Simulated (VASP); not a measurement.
A run of VASP 6.6.1 is set up as follows.

Contents of INCAR:

```
PREC = Accurate
ENCUT = 550
EDIFF = 1E-7
ISMEAR = 0
SIGMA = 0.1
LREAL = F
LASPH = T
NELM = 120
ALGO = Normal
ISIF = 3
LWAVE = F
LCHARG = F
GGA = PE
IBRION = 2
NSW = 90
EDIFFG = -0.04
GGA_COMPAT = F
NELMIN = 4
```

KPOINTS

```
regular mesh
0
Gamma
  6 6 4
```

The input POSCAR:

```
GeAs5
1.0
    5.1406154835      0.0000000000      0.0000000000
   -2.5703077417      4.4519035998      0.0000000000
    0.0000000000      0.0000000000      5.3254028133
Ge As
1 5
Direct
    0.0000000000      0.0000000000      0.0000000000
    0.7146488199      0.0000000000      0.5000000000
    0.2853511801      0.2853511801      0.5000000000
    0.0000000000      0.7146488199      0.5000000000
    0.6666666667      0.3333333333      0.0000000000
    0.3333333333      0.6666666667      0.0000000000
```

Potentials or basis: VASP PAW PBE potentials, release 64 (Ge_d, As_d).

Launch:

```bash
$ cat potpaw_PBE.64/Ge_d/POTCAR potpaw_PBE.64/As_d/POTCAR > POTCAR
$ mpirun -np 1 vasp_std > vasp.out
```

Q: What does it give for the relaxed volume?

A: 20.40 Å³/atom.

Q: Estimate the relaxed cell.

A: a = 5.162 Å, b = 5.162 Å, c = 5.305 Å, α = 90.00°, β = 90.00°, γ = 120.00°.

Q: Estimate the space group after relaxing (to 0.1 Å).

A: P-62m (No. 189).

Q: What does it give for the band gap on the k mesh?

A: Zero (an odd number of electrons rules out a gap without spin polarisation).

Forces in eV/Å, atoms in the order of the input:
```
Ge   0.000  0.000  0.000
As  -0.032  0.000  0.000
As   0.016  0.027  0.000
As   0.016 -0.027  0.000
As   0.000  0.000  0.000
As   0.000  0.000  0.000
```

Caveat: an odd number of electrons without spin polarisation forces a metal; a magnetic or distorted state may lie lower.

The PBE cell relaxation behind this (6 atoms in its input) took 7.9 min on one MPI rank of Intel Xeon Platinum 8488C (Sapphire Rapids). The host was shared, so the time is rough.
